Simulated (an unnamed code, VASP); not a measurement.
# PbSe2 in VASP and in the unnamed code

```
Pb Se
1.0
     2.01505    1.16339    5.71372
    -2.01505    1.16339    5.71372
     0.00000   -2.32678    5.71372
Pb Se
1 2
Cartesian
  0.0000 0.0000 0.0000
  0.0000 0.0000 4.0500
  0.0000 0.0000 13.0911
```

Alike in both runs: task single point; functional HSE06; k mesh 4 × 4 × 4; occupations fermi-dirac, width 0.02 eV; no spin polarisation.

|  | VASP | unnamed code |
| --- | --- | --- |
| version | VASP 6.6.1 | unnamed code |
| potentials or method | VASP PAW PBE potentials, release 64 (Pb_d, Se) | plane waves, PAW |
| plane-wave cutoff (eV) | 520 | 420 |
| valence electrons in the cell | 26 | 46 |

The unnamed code gave:

| Item | Value |
| --- | --- |
| pressure (GPa) | -0.2 |
| traceless stress, the component that is largest in VASP (GPa) | -0.63 |
| rms of the force components (eV/Å) | 0.137 |

Problem. Which values does VASP return?

Solution. Pressure (GPa): -0.4; traceless stress, the component that is largest in VASP (GPa): -0.65; rms of the force components (eV/Å): 0.141.

Atom by atom the forces differ by 0.004 eV/Å (rms over components). The functional is the same, so the differences come from potentials, cutoffs and numerics. VASP's potentials hold 26 valence electrons a cell and the unnamed code's 46, so a difference there can come from the potentials and not from the codes. The unnamed code's warnings: filled band counts differ across k points, stress exchange threshold loose, stress scf threshold loose.

The k mesh is coarse, so the values compare programs but aren't converged. Neither program's run includes spin-orbit coupling.

How long it took:

- unnamed code: 15 s of wall time on 4 threads of an Arm Neoverse V2, started by `dft run input.yaml --threads 4 --pin off --max-ram 3686MiB --backend cpu --events-out ev --progress --plain --runs-dir out`.

Each time is that of a single run on a host shared with other jobs, which can slow it. A time includes anything else that the run computed. The unnamed code was a development build. These times show the scale of the cost.
